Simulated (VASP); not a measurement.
# Au (Fm-3m) in VASP: a series of runs

Aim: see how the results for Au move with the level of theory and the settings. Levels: r2SCAN, r2SCAN+D3(BJ), revPBE. Tasks: single point, relaxation of cell and atoms.

All numbers are computed with VASP 6.6.1; they aren't measurements. Logs are shortened: lines on timing, memory, paths and dates and some standing lists are left out, and cuts for length are marked.

## (1) The cell of the first run

Symmetry: Fm-3m, No. 225, cubic system. Conventional cell: a = 4.121 Å, b = 4.121 Å, c = 4.121 Å, α = 90.00°, β = 90.00°, γ = 90.00°. Au (site symmetry m-3m) has 12 Au at 2.91 Å within 3.8 Å.

## (2) Single point, r2SCAN

POSCAR

```
Au
1.0
    0.0000000000      2.0605246733      2.0605246733
    2.0605246733      0.0000000000      2.0605246733
    2.0605246733      2.0605246733      0.0000000000
Au
1
Direct
    0.0000000000      0.0000000000      0.0000000000
```

INCAR.step1

```
PREC     = Accurate       # precision mode
ENCUT    = 550            # plane-wave cutoff, eV
ISMEAR   = -1             # smearing method
SIGMA    = 0.0994         # smearing width, eV
LREAL    = False          # projectors in reciprocal space
LASPH    = True           # aspherical terms in the spheres
NELM     = 120            # most SCF steps
NBANDS   = 12             # bands
GGA      = PE             # functional
ALGO     = Normal         # electronic algorithm
EDIFF    = 1E-5           # SCF threshold, eV
LWAVE    = True           # write WAVECAR
LCHARG   = False          # write CHGCAR
GGA_COMPAT= False
```

INCAR.step2

```
PREC     = Accurate       # precision mode
ENCUT    = 550            # plane-wave cutoff, eV
EDIFF    = 1E-6           # SCF threshold, eV
ISMEAR   = -1             # smearing method
SIGMA    = 0.0994         # smearing width, eV
LREAL    = False          # projectors in reciprocal space
LASPH    = True           # aspherical terms in the spheres
NELM     = 120            # most SCF steps
ALGO     = Normal         # electronic algorithm
ISIF     = 2              # what is computed and relaxed
LWAVE    = False          # write WAVECAR
LCHARG   = False          # write CHGCAR
METAGGA  = R2SCAN         # meta-GGA
LMIXTAU  = True         
NBANDS   = 12             # bands
ISTART   = 1            
GGA_COMPAT= False
```

KPOINTS

```
regular mesh
0
Gamma
  7 7 7
```

Potentials or basis: VASP PAW PBE potentials, release 64 (Au).

On the command line:

```bash
> cat potpaw_PBE.64/Au/POTCAR > POTCAR
> cp INCAR.step1 INCAR
> mpirun -np 1 vasp_std > vasp.out
> cp INCAR.step2 INCAR
> mpirun -np 1 vasp_std > vasp.out
```

OUTCAR:

```text
PREC = Accurate
   ENCUT = 550
   EDIFF = 1E-6
   ISMEAR = -1
   LREAL = False
   LASPH = True
   NELM = 120
   ISIF = 2
   METAGGA = R2SCAN
   ISTART = 1

 ion  position               nearest neighbor table
   1  0.000  0.000  0.000-

  LATTYP: Found a face centered cubic cell.
 ALAT       =     4.1210493466

  Lattice vectors:

 A1 = (   0.0000000000,   2.0605246733,   2.0605246733)
 A2 = (   2.0605246733,   0.0000000000,   2.0605246733)
 A3 = (   2.0605246733,   2.0605246733,   0.0000000000)

Analysis of symmetry for initial positions (statically):
=====================================================================
 Subroutine PRICEL returns:
 Original cell was already a primitive cell.

 Routine SETGRP: Setting up the symmetry group for a
 face centered cubic supercell.

 Subroutine GETGRP returns: Found 48 space group operations
 (whereof 48 operations were pure point group operations)
 out of a pool of 48 trial point group operations.

The static configuration has the point symmetry O_h .

Analysis of symmetry for dynamics (positions and initial velocities):
=====================================================================
 Subroutine PRICEL returns:
 Original cell was already a primitive cell.

 Routine SETGRP: Setting up the symmetry group for a
 face centered cubic supercell.

 Subroutine GETGRP returns: Found 48 space group operations
 (whereof 48 operations were pure point group operations)
 out of a pool of 48 trial point group operations.

The dynamic configuration has the point symmetry O_h .

 Subroutine INISYM returns: Found 48 space group operations
 (whereof 48 operations are pure point group operations),
 and found     1 'primitive' translations

----------------------------------------------------------------------------------------

                                     Primitive cell

  volume of cell :      17.4970

  direct lattice vectors                    reciprocal lattice vectors
     0.000000000  2.060524673  2.060524673    -0.242656643  0.242656643  0.242656643
     2.060524673  0.000000000  2.060524673     0.242656643 -0.242656643  0.242656643
     2.060524673  2.060524673  0.000000000     0.242656643  0.242656643 -0.242656643

  length of vectors
     2.914021939  2.914021939  2.914021939     0.420293634  0.420293634  0.420293634

  position of ions in fractional coordinates (direct lattice)
     0.000000000  0.000000000  0.000000000

  ion indices of the primitive-cell ions
   primitive index   ion index
                 1           1

----------------------------------------------------------------------------------------

 KPOINTS: regular mesh

Automatic generation of k-mesh.
 Grid dimensions read from file:
 generate k-points for:    7    7    7

 Generating k-lattice:

  Cartesian coordinates                     Fractional coordinates (reciprocal lattice)
    -0.034665235  0.034665235  0.034665235     0.142857143  0.000000000  0.000000000
     0.034665235 -0.034665235  0.034665235     0.000000000  0.142857143  0.000000000
     0.034665235  0.034665235 -0.034665235     0.000000000  0.000000000  0.142857143

  Length of vectors
     0.060041948  0.060041948  0.060041948

  Shift w.r.t. Gamma in fractional coordinates (k-lattice)
     0.000000000  0.000000000  0.000000000

 Subroutine IBZKPT returns following result:
 ===========================================

 Found     20 irreducible k-points:

 Following reciprocal coordinates:
            Coordinates               Weight
  0.000000  0.000000  0.000000      1.000000
  0.142857  0.000000  0.000000      8.000000
  0.285714  0.000000  0.000000      8.000000
  0.428571  0.000000  0.000000      8.000000
  0.142857  0.142857  0.000000      6.000000
  0.285714  0.142857  0.000000     24.000000
[... 12 lines left out ...]
 -0.428571  0.428571  0.142857     24.000000
 -0.285714  0.428571  0.142857     24.000000
   k-points           NKPTS =     20   k-points in BZ     NKDIM =     20   number of bands    NBANDS=     12
   number of dos      NEDOS =    301   number of ions     NIONS =      1
   total plane-waves  NPLWV =  13824
   dimension x,y,z NGX =    24 NGY =   24 NGZ =   24
   dimension x,y,z NGXF=    48 NGYF=   48 NGZF=   48
   ions per type =               1
   NGX,Y,Z   is equivalent  to a cutoff of  13.69, 13.69, 13.69 a.u.
   NGXF,Y,Z  is equivalent  to a cutoff of  27.38, 27.38, 27.38 a.u.
 SYSTEM =  unknown system
   PREC   = accura    normal or accurate (medium, high low for compatibility)
   ISTART =      1    job   : 0-new  1-cont  2-samecut
   ICHARG =      0    charge: 1-file 2-atom 10-const
   ISPIN  =      1    spin polarized calculation?
   LNONCOLLINEAR =      F non collinear calculations
   LSORBIT =      F    spin-orbit coupling
   LASPH  =      T    aspherical Exc in radial PAW
   ENCUT  =  550.0 eV  40.42 Ry    6.36 a.u.   5.57  5.57  5.57*2*pi/ulx,y,z
   NELM   =    120;   NELMIN=  2; NELMDL=  0     # of ELM steps
   EDIFF  = 0.1E-05   stopping-criterion for ELM
   LREAL  =      F    real-space projection
   EDIFFG = 0.1E-04   stopping-criterion for IOM
   NSW    =      0    number of steps for IOM
   IBRION =     -1    ionic relax: 0-MD 1-quasi-New 2-CG
   NFREE  =      0    steps in history (QN), initial steepest desc. (CG)
   ISIF   =      2    stress and relaxation
   ISYM   =      2    0-nonsym 1-usesym 2-fastsym
   POTIM  = 0.5000    time-step for ionic-motion
   TEBEG  =    0.0;   TEEND  =   0.0 temperature during run
   PSTRESS=    0.0 pullay stress
   NELECT =      11.0000    total number of electrons
   NUPDOWN=      -1.0000    fix difference up-down
   EMIN   =  10.00;   EMAX   =-10.00  energy-range for DOS
   EFERMI =   0.00;   METHOD = LEGACY
   ISMEAR =    -1;   SIGMA  =   0.10  broadening in eV -4-tet -1-fermi 0-gaus
   EFERMI_NEDOS =   21; number of points for ismear=-14 and -15
   IALGO  =     38    algorithm
   IMIX   =      4    mixing-type and parameters
     AMIX     =   0.40;   BMIX     =  1.00
     AMIX_MAG =   1.60;   BMIX_MAG =  1.00
  volume/ion in A,a.u.               =      17.50       118.08
  Fermi-wavevector in a.u.,A,eV,Ry     =   1.402441  2.650229 26.760490  1.966841
  Thomas-Fermi vector in A             =   2.525202
   LORBIT       =      0    0 simple, 1 ext, 2 COOP (PROOUT), +10 PAW based schemes
   METAGGA = R2SCAN    functional components
   LHFCALC =     F    Hartree Fock is set to
   AEXX    =    0.0000 exact exchange contribution
   IVDW    =     0    specifies the selected vdW correction
   LEPSILON=     F    determine dielectric tensor
   LRPA    =     F    only Hartree local field effects (RPA)
 non-spin polarized calculation
  energy-cutoff  :      550.00
  volume of cell :       17.50
 maximum number of plane-waves:       531
 NGX is ok and might be reduce to    24

 number of electron      11.0000001 magnetization

 Free energy of the ion-electron system (eV)
  ---------------------------------------------------
  ext. energy  EPLUGINS =         0.00000000
  ---------------------------------------------------
  free energy    TOTEN  =       -50.65289699 eV

  energy without entropy =      -50.65009287  energy(sigma->0) =      -50.65149493

 E-fermi :   8.6497     XC(G=0): -13.4398

 val. band max:        8.1097688191   @ k =   0.4286   0.2857   0.0000
 cond. band min:       8.6756818662   @ k =   0.4286   0.4286   0.0000
 fundamental gap:      0.5659130471
 Fermi energy:         8.6496661083

 k-point     1 :       0.0000    0.0000    0.0000
  band No.  band energies     occupation
      1      -0.9106      2.00000
      2       4.0959      2.00000
      3       4.0959      2.00000
      4       4.0959      2.00000
      5       5.5583      2.00000
      6       5.5583      2.00000
      7      24.2410      0.00000
      8      28.1781      0.00000
      9      28.1781      0.00000
     10      28.1781      0.00000
     11      33.3651      0.00000
     12      37.5425      0.00000

 k-point     2 :       0.1429    0.0000    0.0000
  band No.  band energies     occupation
      1      -0.2170      2.00000
      2       3.9245      2.00000
      3       4.2945      2.00000
      4       4.2945      2.00000
      5       5.5026      2.00000
      6       5.5026      2.00000
      7      24.3389      0.00000
      8      25.3556      0.00000
      9      28.8951      0.00000
     10      28.8951      0.00000
     11      32.5837      0.00000
     12      34.8017      0.00000

 k-point     3 :       0.2857    0.0000    0.0000
  band No.  band energies     occupation
      1       1.1924      2.00000
      2       4.3045      2.00000
      3       4.3225      2.00000
      4       4.3225      2.00000
      5       5.9108      2.00000
      6       5.9108      2.00000
      7      18.9575      0.00000
      8      25.0330      0.00000
      9      29.0166      0.00000
     10      29.0166      0.00000
     11      31.9079      0.00000
     12      32.7443      0.00000
[... 226 lines left out ...]
 k-point    19 :      -0.4286    0.4286    0.1429
  band No.  band energies     occupation
      1       2.4784      2.00000
      2       2.6661      2.00000
      3       4.8848      2.00000
      4       6.1120      2.00000
      5       6.8559      2.00000
      6      10.8459      0.00000
      7      15.8052      0.00000
      8      18.3062      0.00000
      9      19.5807      0.00000
     10      29.8867      0.00000
     11      30.0745      0.00000
     12      35.4177      0.00000

 k-point    20 :      -0.2857    0.4286    0.1429
  band No.  band energies     occupation
      1       2.8437      2.00000
      2       3.3144      2.00000
      3       4.1227      2.00000
      4       5.5188      2.00000
      5       6.8477      2.00000
      6      12.7598      0.00000
      7      14.9592      0.00000
      8      16.1557      0.00000
      9      20.1773      0.00000
     10      29.7083      0.00000
     11      33.3981      0.00000
     12      34.9822      0.00000

------------------------ aborting loop because EDIFF is reached ----------------------------------------

  FORCE on cell =-STRESS in cart. coord.  units (eV):
  Direction    XX          YY          ZZ          XY          YZ          ZX
  --------------------------------------------------------------------------------------
  -------------------------------------------------------------------------------------
  Total        0.0321154      0.0321154      0.0321154      0.0000000      0.0000000      0.0000000
  in kB        2.9407650      2.9407650      2.9407650      0.0000000      0.0000000      0.0000000
  external PRESSURE =       2.9407650 kB  Pullay stress =       0.0000000 kB

 VOLUME and BASIS-vectors are now :
 -----------------------------------------------------------------------------
  energy-cutoff  :      550.00
  volume of cell :       17.50
      direct lattice vectors                 reciprocal lattice vectors
     0.000000000  2.060524673  2.060524673    -0.242656643  0.242656643  0.242656643
     2.060524673  0.000000000  2.060524673     0.242656643 -0.242656643  0.242656643
     2.060524673  2.060524673  0.000000000     0.242656643  0.242656643 -0.242656643

 POSITION                                       TOTAL-FORCE (eV/Angst)
 -----------------------------------------------------------------------------------
      0.00000      0.00000      0.00000         0.000000     -0.000000     -0.000000
 -----------------------------------------------------------------------------------
    total drift:                                0.000000      0.000000      0.000000

  FREE ENERGIE OF THE ION-ELECTRON SYSTEM (eV)
  ---------------------------------------------------
  free  energy   TOTEN  =       -50.6528969945 eV

  energy  without entropy=      -50.6500928710  energy(sigma->0) =      -50.65149493
```

Run time: 27 s. Hardware: 1 thread of Intel Xeon 8481C, shared host; peak memory 0.15 GiB.

Results:

```yaml
Free_energy: -50.6529 eV
Pressure: 0.3 GPa
Band_gap_on_the_k_mesh: zero (an odd number of electrons rules out a gap without spin polarisation)
```

Caveat: the k points lie up to 0.38 Å⁻¹ apart, too coarse for converged energies and pressures of a metal; the PAW data sets were made with another functional, which shifts forces and pressure a little; spin-orbit coupling is left out, which moves the levels of the heavy elements.

## (3) Single point, r2SCAN+D3(BJ)

This run uses another cell than the first one, of 17.19 Å³/atom.

POSCAR

```
Au
1.0
    0.0000000000      2.0483322345      2.0483322345
    2.0483322345      0.0000000000      2.0483322345
    2.0483322345      2.0483322345      0.0000000000
Au
1
Direct
    0.0000000000      0.0000000000      0.0000000000
```

INCAR.step1

```
ALGO     = Normal         # electronic algorithm
EDIFF    = 1E-5           # SCF threshold, eV
ENCUT    = 550            # plane-wave cutoff, eV
GGA      = PE             # functional
GGA_COMPAT= False        
ISMEAR   = -1             # smearing method
LASPH    = True           # aspherical terms in the spheres
LCHARG   = False          # write CHGCAR
LREAL    = False          # projectors in reciprocal space
LWAVE    = True           # write WAVECAR
NBANDS   = 12             # bands
NELM     = 120            # most SCF steps
PREC     = Accurate       # precision mode
SIGMA    = 0.0994         # smearing width, eV
```

INCAR.step2

```
ALGO     = Normal         # electronic algorithm
EDIFF    = 1E-6           # SCF threshold, eV
ENCUT    = 550            # plane-wave cutoff, eV
GGA_COMPAT= False        
ISIF     = 2              # what is computed and relaxed
ISMEAR   = -1             # smearing method
ISTART   = 1            
IVDW     = 12             # dispersion correction
LASPH    = True           # aspherical terms in the spheres
LCHARG   = False          # write CHGCAR
LMIXTAU  = True         
LREAL    = False          # projectors in reciprocal space
LWAVE    = False          # write WAVECAR
METAGGA  = R2SCAN         # meta-GGA
NBANDS   = 12             # bands
NELM     = 120            # most SCF steps
PREC     = Accurate       # precision mode
SIGMA    = 0.0994         # smearing width, eV
VDW_A1   = 0.49484001   
VDW_A2   = 5.73083694   
VDW_S6   = 1.0          
VDW_S8   = 0.78981345
```

KPOINTS

```
k-points
0
Gamma
  7 7 7
```

Potentials or basis: VASP PAW PBE potentials, release 64 (Au).

On the command line:

```bash
> cat potpaw_PBE.64/Au/POTCAR > POTCAR
> cp INCAR.step1 INCAR
> mpirun -np 1 vasp_std > vasp.out
> cp INCAR.step2 INCAR
> mpirun -np 1 vasp_std > vasp.out
```

Run time: 20 s. Hardware: 1 thread of Intel Xeon 8481C, shared host; peak memory 0.15 GiB.

The run converged. Its results:

- Free energy: -50.9620 eV
- Pressure: 0.3 GPa
- Band gap on the k mesh: zero (an odd number of electrons rules out a gap without spin polarisation)
- Dispersion energy per atom: -0.313 eV

Levels at points of the mesh, in eV from the Fermi level:
```csv
k point,band 4,band 5,band 6,band 7,band 8,band 9
"(0.00, 0.00, 0.00)",-4.61,-3.10,-3.10,15.61,19.66,19.66
```

Caveat: the k points lie up to 0.38 Å⁻¹ apart, too coarse for converged energies and pressures of a metal; the PAW data sets were made with another functional, which shifts forces and pressure a little; spin-orbit coupling is left out, which moves the levels of the heavy elements.

## (4) Relaxation of cell and atoms, revPBE

This run uses another cell than the first one, of 17.90 Å³/atom.

INCAR

```
  PREC = Accurate
  ENCUT = 500
  EDIFF = 1E-7
  ISMEAR = -1
  SIGMA = 0.0994
  LREAL = F
  LASPH = T
  NELM = 120
  ALGO = Normal
  ISIF = 3
  LWAVE = F
  LCHARG = F
  GGA = RE
  IBRION = 2
  NSW = 60
  EDIFFG = -0.01
  GGA_COMPAT = F
  NELMIN = 4
```

KPOINTS

```
regular mesh
0
Gamma
  7 7 7
```

POSCAR

```
Au
1.0
    0.0000000000      2.0761930700      2.0761930700
    2.0761930700      0.0000000000      2.0761930700
    2.0761930700      2.0761930700      0.0000000000
Au
1
Direct
    0.0000000000      0.0000000000      0.0000000000
```

On the command line:

```bash
> cat potpaw_PBE.64/Au/POTCAR > POTCAR
> mpirun -np 1 vasp_std > vasp.out
```

It took 8.2 s on 1 thread of Intel Xeon 8481C, shared host; peak memory 0.14 GiB.

Results (log left out):

```yaml
Free_energy: -2.7896 eV
Relaxed_volume: 18.27 Å³/atom
Relaxed_cell: a = 2.956 Å, b = 2.956 Å, c = 2.956 Å, α = 60.00°, β = 60.00°, γ = 60.00°
Space_group_after_relaxing_to_0.1_Å: Fm-3m (No. 225)
Energy_gained_by_relaxing: 3.1 meV/atom
Ionic_steps: 3
Pressure_after_relaxing: 0.0 GPa
Band_gap_on_the_k_mesh: zero (an odd number of electrons rules out a gap without spin polarisation)
```

The path:
```tsv
step	energy change (eV)	largest force (eV/Å)	pressure (GPa)	volume (Å³)
1	0.0000	0.0000	2.79	17.90
2	0.0011	0.0000	-2.91	18.72
3	-0.0031	0.0000	0.00	18.27
```

Final structure:
```xyz
1
Lattice="0.0000 2.0904 2.0904 2.0904 0.0000 2.0904 2.0904 2.0904 0.0000" Properties=species:S:1:pos:R:3 pbc="T T T"
Au    0.0000    0.0000    0.0000
```

Levels at points of the mesh, in eV from the Fermi level:
```tsv
k point	band 2	band 3	band 4	band 5	band 6	band 7	band 8	band 9
(0.00, 0.00, 0.00)	-4.14	-4.14	-4.14	-2.80	-2.80	14.78	18.40	18.40
```

Caveat: the k points lie up to 0.37 Å⁻¹ apart in the final cell, too coarse for converged energies and pressures of a metal; the PAW data sets were made with another functional, which shifts forces and pressure a little; spin-orbit coupling is left out, which moves the levels of the heavy elements. revPBE gives volumes clearly too large for solids.

## (5) Summary

```csv
task,level,cell,cutoff (eV),gap on the mesh (eV),pressure (GPa)
single point,r2SCAN,"a = 2.914 Å, angles 60.0°, 1 atom",550,none,0.3
single point,r2SCAN+D3(BJ),"a = 2.897 Å, angles 60.0°, 1 atom",550,none,0.3
relaxation of cell and atoms,revPBE,"relaxed from a = 2.936 Å, angles 60.0°, 1 atom",500,none,0.0
```

Alike in all rows: potentials or basis VASP PAW PBE potentials, release 64 (Au); no spin polarisation; k mesh 7 × 7 × 7; smearing fermi-dirac 0.0994 eV.

Caveats: all runs use coarse meshes; the PAW data sets were made with another functional, which shifts forces and pressure a little; spin-orbit coupling is left out, which moves the levels of the heavy elements.

Total energies depend on the potentials used, so only differences within one code and one set of settings carry meaning.

The gap in the log of VASP goes by the Fermi energy; the results here count the filled bands.